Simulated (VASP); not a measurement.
# HfO2: single point with PBE+D3(BJ)

HfO2, a slab with vacuum:

```
Hf O
1.0
     3.07000    0.00000    0.00000
    -1.53500    2.65870    0.00000
     0.00000    0.00000   32.00000
Hf O
1 2
Cartesian
  0.0000 0.0000 16.0000
  0.0000 1.7725 17.0075
  1.5350 0.8862 14.9925
```

```
Program             : VASP 6.6.1
Task                : single point
Functional          : PBE
Dispersion          : D3(BJ)
Potentials or basis : VASP PAW PBE potentials, release 64 (Hf_pv, O)
Cutoff              : 520 eV
k mesh              : 9 × 9 × 1
Occupations         : gaussian, width 0.02 eV
Spin                : no spin polarisation
```

| Item | Value |
| --- | --- |
| Largest force | 0.779 eV/Å |
| Band gap on the k mesh | 5.01 eV (least direct gap 5.31 eV) |
| Dispersion energy per atom | -0.120 eV |

Forces on the atoms (eV/Å):
```
Hf   0.000  0.000  0.000
O    0.000  0.000  0.779
O    0.000  0.000 -0.779
```

Levels at points of the mesh, in eV from the valence-band top:
```
           k point  band 8  band 9  band 10  band 11  band 12  band 13  band 14  band 15
(0.00, 0.00, 0.00)   -3.60   -0.75    -0.13    -0.13     5.72     5.72     6.66     7.77
```

It took 52 s on 1 thread of Intel(R) Xeon(R) 6975P-C (Granite Rapids), on a shared host, peak memory 0.39 GiB.

Caveat: spin-orbit coupling is left out, which moves the levels of the heavy elements.
